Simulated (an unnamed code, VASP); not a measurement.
# Two plane-wave programs on W3C4

```
C W
1.0
     1.46024    2.52922    0.00000
    -2.92049    0.00000    0.00000
     0.00000    0.00000   29.24780
C W
4 3
Direct
  0.66667 0.33333 0.20514
  0.66667 0.33333 0.29448
  0.66667 0.33333 0.38981
  0.66667 0.33333 0.48170
  0.00000 0.00000 0.24259
  0.00000 0.00000 0.34205
  0.00000 0.00000 0.44063
```

Alike in both runs: task single point; functional PBE; k mesh 21 × 21 × 1; occupations methfessel-paxton of order 1, width 0.1 eV; no spin polarisation.

```csv
,VASP,unnamed code
version,VASP 6.6.1,unnamed code
potentials or method,"VASP PAW PBE potentials, release 64 (C, W_sv)","scalar-relativistic, plane waves, PAW"
plane-wave cutoff (eV),520,420
valence electrons in the cell,58,58
```

The unnamed code gave:

| Item | Value |
| --- | --- |
| gap on the k mesh at the Fermi level (eV) | none |
| rms of the force components (eV/Å) | 0.692 |

Problem. Estimate VASP's values.

Solution. gap on the k mesh at the Fermi level (eV): none; rms of the force components (eV/Å): 0.679.

A gap of «none» marks a metal or a gap that the smearing closes. The unnamed code's warnings: xc potential rough in thin density.

Spin-orbit coupling is off throughout.

Time and hardware:

- unnamed code: 8.8 s of wall time on 4 threads of an Intel Xeon Platinum 8488C (Sapphire Rapids), started by `dft run input.yaml --threads 4 --pin off --max-ram 10240MiB --backend cpu --events-out ev --progress --plain --runs-dir out`.

Each time is that of a single run on a shared host, so it is rough. A time includes anything else that the run computed. The unnamed code was a development build.
